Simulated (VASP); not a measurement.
# GaSb (R3m) in VASP: single point with PBEsol

Aim: the single point of GaSb with PBEsol.

Everything below comes from runs of VASP 6.6.1. Logs are shortened: lines on timing, memory, paths and dates and some standing lists are left out, and cuts for length are marked.

## (1) The cell of the first run

The structure is trigonal, space group R3m (No. 160). The conventional cell has a = 4.304 Å, b = 4.304 Å, c = 10.635 Å, α = 90.00°, β = 90.00°, γ = 120.00°. Ga (site symmetry 3m) has 4 Sb at 2.64 to 2.66 Å within 3.5 Å. Within 3.5 Å of Sb (site symmetry 3m) lie 4 Ga at 2.64 to 2.66 Å.

## (2) Single point, PBEsol

INCAR reads:

```
SYSTEM = GaSb
  PREC = Accurate
  ENCUT = 500
  EDIFF = 1E-6
  ISMEAR = 0
  SIGMA = 0.1
  LREAL = .FALSE.
  LASPH = .TRUE.
  NELM = 120
  ALGO = Normal
  ISIF = 2
  LWAVE = .FALSE.
  LCHARG = .FALSE.
  GGA = PS
  ISYM = 0
  NBANDS = 21
  GGA_COMPAT = .FALSE.
```

KPOINTS reads:

```
Automatic mesh
0
G
  9 9 10
  0 0 0
```

POSCAR reads:

```
GaSb
1.0
    4.3044884346      0.0000000000      0.0000000000
   -2.1522442173      3.7277963347      0.0000000000
    2.1522442173     -1.2425987782      3.5448529321
Ga Sb
1 1
Direct
    0.0000000000      0.0000000000      0.0000000000
    0.7500000000      0.2500000000      0.7500000000
```

Potentials or basis: VASP PAW PBE potentials, release 64 (Ga_d, Sb_d_GW).

Started as:

```console
> cat potpaw_PBE.64/Ga_d/POTCAR potpaw_PBE.64/Sb_d_GW/POTCAR > POTCAR
> mpirun -np 1 vasp_std > vasp.out
```

OUTCAR:

```text
SYSTEM = GaSb
   PREC = Accurate
   ENCUT = 500
   EDIFF = 1E-6
   ISMEAR = 0
   LREAL = .FALSE.
   LASPH = .TRUE.
   NELM = 120
   ISIF = 2
   GGA = PS
   ISYM = 0

 ion  position               nearest neighbor table
   1  0.000  0.000  0.000-   2 2.64   2 2.64   2 2.64   2 2.66
   2  0.750  0.250  0.750-   1 2.64   1 2.64   1 2.64   1 2.66

IMPORTANT INFORMATION: All symmetrisations will be switched off!
NOSYMM: (Re-)initialisation of all symmetry stuff for point group C_1.

----------------------------------------------------------------------------------------

                                     Primitive cell

  volume of cell :      56.8816

  direct lattice vectors                    reciprocal lattice vectors
     4.304488435  0.000000000  0.000000000     0.232315643  0.134127499 -0.094033050
    -2.152244217  3.727796335  0.000000000     0.000000000  0.268254998  0.094033050
     2.152244217 -1.242598778  3.544852932     0.000000000  0.000000000  0.282099150

  length of vectors
     4.304488435  4.304488435  4.329225012     0.284258612  0.284258612  0.282099150

  position of ions in fractional coordinates (direct lattice)
     0.000000000  0.000000000  0.000000000
     0.750000000  0.250000000  0.750000000

  ion indices of the primitive-cell ions
   primitive index   ion index
                 1           1
                 2           2

----------------------------------------------------------------------------------------

 KPOINTS: Automatic mesh

Automatic generation of k-mesh.
 Grid dimensions read from file:
 generate k-points for:    9    9   10

 Generating k-lattice:

  Cartesian coordinates                     Fractional coordinates (reciprocal lattice)
     0.025812849  0.014903055 -0.010448117     0.111111111  0.000000000 -0.000000000
     0.000000000  0.029806111  0.010448117     0.000000000  0.111111111  0.000000000
     0.000000000  0.000000000  0.028209915     0.000000000  0.000000000  0.100000000

  Length of vectors
     0.031584290  0.031584290  0.028209915

  Shift w.r.t. Gamma in fractional coordinates (k-lattice)
     0.000000000  0.000000000  0.000000000

 -----------------------------------------------------------------------------
|                                                                             |
|           W    W    AA    RRRRR   N    N  II  N    N   GGGG   !!!           |
|           W    W   A  A   R    R  NN   N  II  NN   N  G    G  !!!           |
|           W    W  A    A  R    R  N N  N  II  N N  N  G       !!!           |
|           W WW W  AAAAAA  RRRRR   N  N N  II  N  N N  G  GGG   !            |
|           WW  WW  A    A  R   R   N   NN  II  N   NN  G    G                |
|           W    W  A    A  R    R  N    N  II  N    N   GGGG   !!!           |
|                                                                             |
|     Your reciprocal lattice and k-lattice belong to different lattice       |
|     classes:                                                                |
|                                                                             |
|        The reciprocal lattice is rhombohedral (trigonal),                   |
|        whereas your k-lattice is base-centered monoclinic.                  |
|                                                                             |
|     Results are often still useful ...                                      |
|                                                                             |
 -----------------------------------------------------------------------------

 WARNING: IBZKPT: internal override: KBLOWUP is changed to .FALSE.
      ... skipping the blow-up phase ...

 Subroutine IBZKPT returns following result:
 ===========================================

 Found    406 irreducible k-points:

 Following reciprocal coordinates:
            Coordinates               Weight
  0.000000  0.000000  0.000000      1.000000
  0.111111  0.000000  0.000000      2.000000
  0.222222  0.000000  0.000000      2.000000
  0.333333  0.000000  0.000000      2.000000
  0.444444  0.000000  0.000000      2.000000
  0.000000  0.111111  0.000000      2.000000
[... 16 lines left out ...]
 -0.111111  0.222222 -0.000000      2.000000
  0.000000  0.333333  0.000000      2.000000
 [... further k-points ...]
   k-points           NKPTS =    406   k-points in BZ     NKDIM =    406   number of bands    NBANDS=     21
   number of dos      NEDOS =    301   number of ions     NIONS =      2
   total plane-waves  NPLWV =  32768
   dimension x,y,z NGX =    32 NGY =   32 NGZ =   32
   dimension x,y,z NGXF=    64 NGYF=   64 NGZF=   64
   ions per type =               1   1
   NGX,Y,Z   is equivalent  to a cutoff of  12.36, 12.36, 12.29 a.u.
   NGXF,Y,Z  is equivalent  to a cutoff of  24.72, 24.72, 24.58 a.u.
 SYSTEM =  GaSb
   PREC   = accura    normal or accurate (medium, high low for compatibility)
   ISTART =      0    job   : 0-new  1-cont  2-samecut
   ICHARG =      2    charge: 1-file 2-atom 10-const
   ISPIN  =      1    spin polarized calculation?
   LNONCOLLINEAR =      F non collinear calculations
   LSORBIT =      F    spin-orbit coupling
   LASPH  =      T    aspherical Exc in radial PAW
   ENCUT  =  500.0 eV  36.75 Ry    6.06 a.u.   7.85  7.85  7.89*2*pi/ulx,y,z
   NELM   =    120;   NELMIN=  2; NELMDL= -5     # of ELM steps
   EDIFF  = 0.1E-05   stopping-criterion for ELM
   LREAL  =      F    real-space projection
   EDIFFG = 0.1E-04   stopping-criterion for IOM
   NSW    =      0    number of steps for IOM
   IBRION =     -1    ionic relax: 0-MD 1-quasi-New 2-CG
   NFREE  =      0    steps in history (QN), initial steepest desc. (CG)
   ISIF   =      2    stress and relaxation
   ISYM   =      0    0-nonsym 1-usesym 2-fastsym
   POTIM  = 0.5000    time-step for ionic-motion
   TEBEG  =    0.0;   TEEND  =   0.0 temperature during run
   PSTRESS=    0.0 pullay stress
   NELECT =      28.0000    total number of electrons
   NUPDOWN=      -1.0000    fix difference up-down
   EMIN   =  10.00;   EMAX   =-10.00  energy-range for DOS
   EFERMI =   0.00;   METHOD = LEGACY
   ISMEAR =     0;   SIGMA  =   0.10  broadening in eV -4-tet -1-fermi 0-gaus
   EFERMI_NEDOS =   21; number of points for ismear=-14 and -15
   IALGO  =     38    algorithm
   IMIX   =      4    mixing-type and parameters
     AMIX     =   0.40;   BMIX     =  1.00
     AMIX_MAG =   1.60;   BMIX_MAG =  1.00
  volume/ion in A,a.u.               =      28.44       191.93
  Fermi-wavevector in a.u.,A,eV,Ry     =   1.292618  2.442694 22.733447  1.670861
  Thomas-Fermi vector in A             =   2.424315
   LORBIT       =      0    0 simple, 1 ext, 2 COOP (PROOUT), +10 PAW based schemes
   GGA     = PS    functional components
   LHFCALC =     F    Hartree Fock is set to
   AEXX    =    0.0000 exact exchange contribution
   IVDW    =     0    specifies the selected vdW correction
   LEPSILON=     F    determine dielectric tensor
   LRPA    =     F    only Hartree local field effects (RPA)
 non-spin polarized calculation
 Gauss-broadening in eV      SIGMA  =   0.10
  energy-cutoff  :      500.00
  volume of cell :       56.88
 maximum number of plane-waves:      1464
   NGX = 15   NGY = 15   NGZ = 15

 number of electron      27.9999973 magnetization

 Free energy of the ion-electron system (eV)
  ---------------------------------------------------
  ext. energy  EPLUGINS =         0.00000000
  ---------------------------------------------------
  free energy    TOTEN  =        -8.17861598 eV

  energy without entropy =       -8.17840274  energy(sigma->0) =       -8.17850936

 E-fermi :   3.8208     XC(G=0):  -9.5053

 val. band max:        3.8027427269   @ k =   0.0000   0.0000   0.0000
 cond. band min:       4.1302919422   @ k =   0.0000   0.4444   0.0000
 fundamental gap:      0.3275492153
 Fermi energy:         3.8208342061

 k-point     1 :       0.0000    0.0000    0.0000
  band No.  band energies     occupation
      1     -24.9395      2.00000
      2     -24.9394      2.00000
      3     -24.9388      2.00000
      4     -24.9185      2.00000
      5     -24.9183      2.00000
      6     -11.2351      2.00000
[... 13 lines left out ...]
     20      12.5541      0.00000
     21      12.5541      0.00000

 k-point     2 :       0.1111    0.0000    0.0000
  band No.  band energies     occupation
      1     -24.9394      2.00000
      2     -24.9390      2.00000
      3     -24.9385      2.00000
      4     -24.9184      2.00000
      5     -24.9183      2.00000
      6     -11.2387      2.00000
[... 13 lines left out ...]
     20      11.6975      0.00000
     21      11.7368      0.00000

 k-point     3 :       0.2222    0.0000    0.0000
  band No.  band energies     occupation
      1     -24.9392      2.00000
      2     -24.9381      2.00000
      3     -24.9376      2.00000
      4     -24.9182      2.00000
      5     -24.9180      2.00000
      6     -11.2477      2.00000
[... 13 lines left out ...]
     20      11.3044      0.00000
     21      11.3733      0.00000

 k-point     4 :       0.3333    0.0000    0.0000
  band No.  band energies     occupation
      1     -24.9390      2.00000
      2     -24.9372      2.00000
      3     -24.9367      2.00000
      4     -24.9179      2.00000
      5     -24.9177      2.00000
      6     -11.2578      2.00000
[... 13 lines left out ...]
     20      11.8861      0.00000
     21      11.9848      0.00000

 k-point     5 :       0.4444    0.0000    0.0000
  band No.  band energies     occupation
      1     -24.9389      2.00000
      2     -24.9366      2.00000
      3     -24.9361      2.00000
      4     -24.9176      2.00000
      5     -24.9174      2.00000
      6     -11.2642      2.00000
[... 13 lines left out ...]
     20      13.2046      0.00000
     21      13.3202      0.00000
[... 382 lines left out ...]
     20      13.1194      0.00000
     21      13.4683      0.00000

 k-point    22 :      -0.2222    0.2222   -0.0000
  band No.  band energies     occupation
      1     -24.9405      2.00000
      2     -24.9370      2.00000
      3     -24.9364      2.00000
      4     -24.9192      2.00000
      5     -24.9170      2.00000
      6     -11.2563      2.00000
[... 13 lines left out ...]
     20      12.2289      0.00000
     21      13.2105      0.00000

 k-point    23 :      -0.1111    0.2222   -0.0000
  band No.  band energies     occupation
      1     -24.9397      2.00000
      2     -24.9380      2.00000
      3     -24.9373      2.00000
      4     -24.9188      2.00000
      5     -24.9176      2.00000
      6     -11.2488      2.00000
[... 13 lines left out ...]
     20      11.4330      0.00000
     21      12.3279      0.00000

 k-point    24 :       0.0000    0.3333    0.0000
  band No.  band energies     occupation
      1     -24.9390      2.00000
      2     -24.9372      2.00000
      3     -24.9367      2.00000
      4     -24.9179      2.00000
      5     -24.9177      2.00000
      6     -11.2578      2.00000
[... 13 lines left out ...]
     20      11.8861      0.00000
     21      11.9848      0.00000

 [... further k-points ...]

------------------------ aborting loop because EDIFF is reached ----------------------------------------

  FORCE on cell =-STRESS in cart. coord.  units (eV):
  Direction    XX          YY          ZZ          XY          YZ          ZX
  --------------------------------------------------------------------------------------
  -------------------------------------------------------------------------------------
  Total        0.1695619      0.1704738     -0.1833177      0.0007906     -0.0001901      0.0003233
  in kB        4.7760281      4.8017142     -5.1634869      0.0222682     -0.0053550      0.0091070
  external PRESSURE =       1.4714185 kB  Pullay stress =       0.0000000 kB

 VOLUME and BASIS-vectors are now :
 -----------------------------------------------------------------------------
  energy-cutoff  :      500.00
  volume of cell :       56.88
      direct lattice vectors                 reciprocal lattice vectors
     4.304488435  0.000000000  0.000000000     0.232315643  0.134127499 -0.094033050
    -2.152244217  3.727796335  0.000000000     0.000000000  0.268254998  0.094033050
     2.152244217 -1.242598778  3.544852932     0.000000000  0.000000000  0.282099150

 POSITION                                       TOTAL-FORCE (eV/Angst)
 -----------------------------------------------------------------------------------
      0.00000      0.00000      0.00000         0.001104     -0.000638      0.068365
      4.30449      0.00000      2.65864        -0.001104      0.000638     -0.068365
 -----------------------------------------------------------------------------------
    total drift:                                0.000017     -0.000011      0.000850

  FREE ENERGIE OF THE ION-ELECTRON SYSTEM (eV)
  ---------------------------------------------------
  free  energy   TOTEN  =        -8.1786159798 eV

  energy  without entropy=       -8.1784027438  energy(sigma->0) =       -8.17850936
```

Wall time 2.4 min (1 thread of Intel Xeon 6975P-C (Granite Rapids), shared host); peak memory 0.62 GiB.

Results:

```
Free energy   : -8.1786 eV
Pressure      : 0.1 GPa
Largest force : 0.068 eV/Å
```

Forces on the atoms (eV/Å):
```
Ga   0.001 -0.001  0.068
Sb  -0.001  0.001 -0.068
```

Caveat: the PAW data sets were made with another functional, which shifts forces and pressure a little; spin-orbit coupling is left out, which moves the levels of the heavy elements.
